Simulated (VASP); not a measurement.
# Si: relaxation of cell and atoms with LDA

The system is Si.

```
CELL_PARAMETERS angstrom
0.00000 2.70073 2.70073
2.70073 0.00000 2.70073
2.70073 2.70073 0.00000
ATOMIC_POSITIONS crystal
Si 0.00000 0.00000 0.00000
Si 0.25000 0.25000 0.25000
```

```json
{
 "Program": "VASP 6.6.1",
 "Task": "relaxation of cell and atoms",
 "Functional": "LDA",
 "Potentials or basis": "VASP PAW LDA potentials, release 64 (Si)",
 "Cutoff": "500 eV",
 "k mesh": "12 × 12 × 12",
 "Occupations": "gaussian, width 0.02 eV",
 "Spin": "no spin polarisation",
 "Dipole correction": "no",
 "Further INCAR settings": "ALGO = Normal; EDIFF = 1e-07; IBRION = 2; EDIFFG = -0.002; NSW = 100; ISIF = 3"
}
```

```
Relaxed volume                        : 19.71 Å³/atom
Relaxed cell                          : a = 3.820 Å, b = 3.820 Å, c = 3.820 Å, α = 60.00°, β = 60.00°, γ = 60.00°
Space group after relaxing (to 0.1 Å) : Fd-3m (No. 227)
Energy gained by relaxing             : 0.0 meV/atom
Ionic steps                           : 3
Pressure after relaxing               : 0.0 GPa
Band gap on the k mesh                : 0.44 eV (least direct gap 2.53 eV)
```

Final structure:
```xyz
2
Lattice="0.0000 2.7014 2.7014 2.7014 0.0000 2.7014 2.7014 2.7014 0.0000" Properties=species:S:1:pos:R:3 pbc="T T T"
Si    0.0000    0.0000    0.0000
Si    1.3507    1.3507    1.3507
```

Levels at points of the mesh, in eV from the valence-band top:
```tsv
k point	band 1	band 2	band 3	band 4	band 5	band 6	band 7	band 8
(0.00, 0.00, 0.00)	-12.06	0.00	0.00	0.00	2.53	2.53	2.53	3.39
(0.50, 0.00, 0.00)	-9.69	-7.06	-1.21	-1.21	1.48	3.29	3.29	7.54
(0.50, 0.50, 0.00)	-7.86	-7.86	-2.89	-2.89	0.58	0.58	10.11	10.11
```

Wall time 36 s on 1 thread of Intel Xeon 8481C (shared host), peak memory 0.14 GiB.

A k mesh can miss the band edges.
